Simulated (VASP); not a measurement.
Here is a VASP 6.6.1 calculation.

The input INCAR:

```
SYSTEM = Zr2Cl
ALGO = Normal
EDIFF = 1E-7
EDIFFG = -0.08
ENCUT = 500
GGA = PE
GGA_COMPAT = .False.
IBRION = 2
ISIF = 3
ISMEAR = 0
LASPH = .True.
LCHARG = .False.
LREAL = .False.
LWAVE = .False.
NELM = 120
NELMIN = 4
NSW = 36
PREC = Accurate
SIGMA = 0.2
```

Contents of KPOINTS:

```
k-points
0
Gamma
  3 3 3
  0 0 0
```

POSCAR

```
Zr2Cl
1.0
    4.9855580200      0.0000000000      0.0000000000
    0.0000000000      4.9855580200      0.0000000000
    0.0000000000      0.0000000000      4.9855580200
Zr Cl
4 2
Direct
    0.2500000000      0.2500000000      0.2500000000
    0.2500000000      0.7500000000      0.7500000000
    0.7500000000      0.7500000000      0.2500000000
    0.7500000000      0.2500000000      0.7500000000
    0.0000000000      0.0000000000      0.0000000000
    0.5000000000      0.5000000000      0.5000000000
```

Potentials or basis: VASP PAW PBE potentials, release 64 (Zr_sv, Cl).

Run with:

```console
$ cat potpaw_PBE.64/Zr_sv/POTCAR potpaw_PBE.64/Cl/POTCAR > POTCAR
$ mpirun -np 1 vasp_std > vasp.out
```

Question: Predict the relaxed cell.

Answer: a = 5.450 Å, b = 5.450 Å, c = 5.450 Å, α = 90.00°, β = 90.00°, γ = 90.00°.

Question: Predict the band gap on the k mesh.

Answer: Zero (bands 31 and 32 overlap by 0.80 eV).

The path:
```csv
step,energy change (eV),largest force (eV/Å),pressure (GPa),volume (Å³)
1,0.0000,0.0000,35.09,123.92
2,-0.0639,0.0000,-11.87,224.02
3,-3.2436,0.0000,-1.15,163.66
4,-3.2519,0.0000,-0.34,161.87
```

Caveat: the k points lie up to 0.38 Å⁻¹ apart in the final cell, too coarse for converged energies and pressures of a metal; the volume moved by over 15 % at a fixed basis, so the end points are rough.

Cost: the PBE cell relaxation behind this (6 atoms in its input) took 64 s of wall time on one MPI rank of Intel Xeon (Emerald Rapids). The host was shared, so the time is rough.
